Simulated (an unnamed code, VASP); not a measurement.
**SiO2: VASP beside the unnamed code**

```
CELL_PARAMETERS angstrom
-2.62312 3.11738 2.35839
2.62312 -3.11738 2.35839
2.62312 3.11738 -2.35839
ATOMIC_POSITIONS crystal
Si 0.75000 0.75000 0.00000
Si 0.25000 0.25000 0.00000
O 0.86929 0.83659 0.70588
O 0.36929 0.66341 0.03271
O 0.63071 0.33659 0.96729
O 0.13071 0.16341 0.29412
```

Alike in both runs: functional PBE; dispersion D3(BJ); k mesh 6 × 6 × 6; occupations gaussian, width 0.1 eV; no spin polarisation.

The unnamed code relaxed the structure, and its values are those at the end. VASP's run is a single point on that final structure, the one shown.

|  | VASP | unnamed code |
| --- | --- | --- |
| version | VASP 6.6.1 | unnamed code |
| potentials or method | VASP PAW PBE potentials, release 64 (Si, O) | scalar-relativistic, plane waves, PAW |
| plane-wave cutoff (eV) | 520 | 420 |
| valence electrons in the cell | 32 | 32 |

The unnamed code gave:

* gap on the k mesh at the Fermi level (eV): 4.84
* least direct gap on the mesh (eV): 5.29
* pressure (GPa): 0.1
* rms of the force components (eV/Å): 0.003

**Question.** What did VASP give for the same quantities?

**Answer.** gap on the k mesh at the Fermi level (eV): 4.83; least direct gap on the mesh (eV): 5.27; pressure (GPa): 0.5; rms of the force components (eV/Å): 0.045.

Time and hardware:

- unnamed code: 26 s of wall time on 4 threads (processor not recorded), started by `dft run input.yaml --threads 4 --pin off --max-ram 12288MiB --backend cpu --events-out ev --progress --plain --runs-dir out`.

Each time is that of a single run on a host shared with other jobs, which can slow it. The unnamed code's time covers its whole relaxation, of 15 steps. The unnamed code was a development build.
